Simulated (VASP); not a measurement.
Write the native input for VASP 6.6.1 that does the following.

```yaml
Task: single point
Functional: PBE
Potentials_or_basis: VASP PAW PBE potentials, release 64 (C)
Cutoff: 600 eV
k_mesh: 18 × 18 × 18
Occupations: gaussian, width 0.02 eV
Spin: no spin polarisation
Dipole_correction: no
Further_INCAR_settings: ALGO = Normal; EDIFF = 1e-06; NBANDS = 11
```

The structure of C lies in POSCAR:

```
C
1.0
    0.0000000000      1.7824551607      1.7824551607
    1.7824551607      0.0000000000      1.7824551607
    1.7824551607      1.7824551607      0.0000000000
C
2
Direct
    0.0000000000      0.0000000000      0.0000000000
    0.2500000000      0.2500000000      0.2500000000
```

These files were run (other wordings do the same):

INCAR

```
SYSTEM = C
PREC = Accurate
ENCUT = 600
EDIFF = 1E-6
ISMEAR = 0
SIGMA = 0.02
LREAL = .FALSE.
LASPH = .TRUE.
NELM = 120
ALGO = Normal
ISIF = 2
LWAVE = .FALSE.
LCHARG = .FALSE.
GGA = PE
NBANDS = 11
GGA_COMPAT = .FALSE.
```

KPOINTS

```
Automatic mesh
0
G
  18 18 18
  0 0 0
```

Potentials or basis: VASP PAW PBE potentials, release 64 (C).

Run with:

```bash
$ cat potpaw_PBE.64/C/POTCAR > POTCAR
$ mpirun -np 1 vasp_std > vasp.out
```

Results of the run:

* Pressure: 2.5 GPa
* Band gap on the k mesh: 4.15 eV (least direct gap 5.59 eV)

Run time: 22 s on 1 thread of Intel Xeon 8481C, on a shared host, peak memory 0.13 GiB.
